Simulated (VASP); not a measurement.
# GaP: single point with PBE+D3(BJ)

The system is GaP, a slab with vacuum.

```xyz
2
Lattice="4.0360 0.0000 0.0000 -2.0180 3.4953 0.0000 0.0000 0.0000 28.0000" Properties=species:S:1:pos:R:3 pbc="T T T"
Ga    0.0000    2.3302   14.2145
P     2.0180    1.1651   13.7855
```

- Program: VASP 6.6.1
- Task: single point
- Functional: PBE
- Dispersion: D3(BJ)
- Potentials or basis: VASP PAW PBE potentials, release 64 (Ga_d, P)
- Cutoff: 400 eV
- k mesh: 9 × 9 × 1
- Occupations: gaussian, width 0.02 eV
- Spin: no spin polarisation
- Dipole correction: yes
- Further INCAR settings: ALGO = Normal; EDIFF = 1e-06; NBANDS = 16; NELMDL = -8

* Largest force: 0.184 eV/Å
* Band gap on the k mesh: 0.93 eV (least direct gap 1.47 eV)
* Dispersion energy per atom: -0.118 eV

Forces in eV/Å, atoms in the order of the input:
```
Ga   0.000  0.000 -0.184
P    0.000  0.000  0.184
```

Levels at points of the mesh, in eV from the valence-band top:
| k point | band 6 | band 7 | band 8 | band 9 | band 10 | band 11 | band 12 | band 13 |
| --- | --- | --- | --- | --- | --- | --- | --- | --- |
| (0.00, 0.00, 0.00) | -10.60 | -2.12 | -0.53 | -0.53 | 0.93 | 3.73 | 4.66 | 4.66 |

Run time: 2.1 min on 1 thread of Intel Xeon 8481C, with other jobs on the host, peak memory 0.4 GiB.
